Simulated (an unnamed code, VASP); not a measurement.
# One calculation of Te2Mo, two programs

```xyz
6
Lattice="3.4960 0.0000 0.0000 -1.7480 3.0276 0.0000 0.0000 0.0000 13.7074" Properties=species:S:1:pos:R:3 pbc="T T T"
Te    0.0000    2.0184    5.2442
Te    1.7480    1.0092    8.4632
Te    1.7480    1.0092   12.0979
Te    0.0000    2.0184    1.6095
Mo    0.0000    2.0184   10.2805
Mo    1.7480    1.0092    3.4268
```

Alike in both runs: functional PBE; dispersion D3(BJ); k mesh 12 × 12 × 2; occupations gaussian, width 0.02 eV; no spin polarisation.

The unnamed code relaxed the structure, and its values are those at the end. VASP's run is a single point on that final structure, the one shown.

|  | VASP | unnamed code |
| --- | --- | --- |
| version | VASP 6.6.1 | unnamed code |
| potentials or method | VASP PAW PBE potentials, release 64 (Te, Mo_sv), cutoff 520 eV | scalar-relativistic, plane waves, PAW |
| valence electrons in the cell | 52 | 92 |

|  | VASP | unnamed code | unnamed code less VASP |
| --- | --- | --- | --- |
| gap on the k mesh at the Fermi level (eV) | 0.65 | 0.66 | +0.006 |
| least direct gap on the mesh (eV) | 1.04 | 1.04 | -0.007 |
| pressure (GPa) | 0.0 | 0.0 | 0.00 |
| rms of the force components (eV/Å) | 0.008 | 0.001 | -0.0070 |

VASP's potentials hold 52 valence electrons a cell and the unnamed code's 92, so a difference there can come from the potentials and not from the codes. The unnamed code's warnings: relaxed geometry near dispersion switch.

Spin-orbit coupling is off throughout.

Cost of the runs:

|  | unnamed code | VASP |
| --- | --- | --- |
| wall time | 45 s | not given |
| run on | 1 thread | 1 core |
| processor | Intel Xeon 6975P-C (Granite Rapids) | Intel Xeon 6975P-C |
| launch command | `dft run input.yaml --threads 1 --pin off --max-ram 2560MiB --backend cpu --events-out ev --progress --plain --runs-dir out` | `mpirun -np 1 vasp_std > vasp.out` |

Each time is that of a single run on a host shared with other jobs, which can slow it. The unnamed code's time covers its whole relaxation, of 6 steps. The unnamed code was a development build. These times show the scale of the cost.
